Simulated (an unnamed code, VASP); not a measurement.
CuO: VASP beside the unnamed code

File INCAR:

```
SYSTEM = CuO
ALGO = Normal ; EDIFF = 1E-6
ENCUT = 600 ; GGA = PS
GGA_COMPAT = .FALSE. ; ISIF = 2
ISMEAR = 0 ; LASPH = .TRUE.
LCHARG = .FALSE. ; LDAU = .TRUE.
LDAUJ = 0 0 ; LDAUL = 2 -1
LDAUPRINT = 1 ; LDAUTYPE = 2
LDAUU = 5.8 0 ; LMAXMIX = 4
LREAL = .FALSE. ; LWAVE = .FALSE.
NBANDS = 25 ; NELM = 200
PREC = Accurate ; SIGMA = 0.05
```

KPOINTS

```
k-points
0
G
  8 8 5
  0 0 0
```

POSCAR

```
CuO
1.0
    2.3416500000     -1.7104000000      0.0000000000
    2.3416500000      1.7104000000      0.0000000000
   -0.8525100000      0.0000000000      5.0580600000
Cu O
2 2
Direct
    0.0000000000      0.5000000000      0.0000000000
    0.5000000000      0.0000000000      0.5000000000
    0.5821000000      0.4179000000      0.2500000000
    0.4179000000      0.5821000000      0.7500000000
```

Input for the unnamed code:

```yaml
crystal:
  lattice:
    - [2.34165, -1.7104, 0.0]
    - [2.34165, 1.7104, 0.0]
    - [-0.85251, 0.0, 5.05806]
  atoms:
    - { symbol: Cu, position: [0.0, 0.5, 0.0] }
    - { symbol: Cu, position: [0.5, 0.0, 0.5] }
    - { symbol: O, position: [0.5821, 0.4179, 0.25] }
    - { symbol: O, position: [0.4179, 0.5821, 0.75] }
hamiltonian:
  xc: pbesol
  pseudopotentials: { kind: paw }
  hubbard: { sites: [{ species: Cu, l: d, u_eff: 5.8 }] }
basis:
  ecutwfc: 420
kpoints:
  mp_grid: { grid: [8, 8, 5] }
scf:
  occupations: { method: gaussian, width: 0.05 }
  lower_state_search: "off"
output:
  forces: true
  stress: true
```

Alike in both runs: task single point; functional PBEsol; k mesh 8 × 8 × 5; occupations gaussian, width 0.05 eV; no spin polarisation; Hubbard terms Cu d U = 5.8 eV.

```csv
,VASP,unnamed code
version,VASP 6.6.1,unnamed code
potentials or method,"VASP PAW PBE potentials, release 64 (Cu, O)","PAW, plane waves, scalar-relativistic"
plane-wave cutoff (eV),600,420
valence electrons in the cell,34,50
```

|  | VASP | unnamed code | unnamed code less VASP |
| --- | --- | --- | --- |
| pressure (GPa) | -6.8 | 0.3 | +7.06 |
| traceless stress, the component that is largest in VASP (GPa) | 2.48 | 1.22 | -1.256 |
| rms of the force components (eV/Å) | 0.118 | 0.090 | -0.0274 |

VASP's potentials were made for PBE, not for PBEsol. The programs project onto different local orbitals, so the same U acts differently, and such runs can settle in different states. Atom by atom the forces differ by 0.027 eV/Å (rms over components). VASP's potentials hold 34 valence electrons a cell and the unnamed code's 50, so a difference there can come from the potentials and not from the codes. The unnamed code's warnings: filled band counts differ across k points.
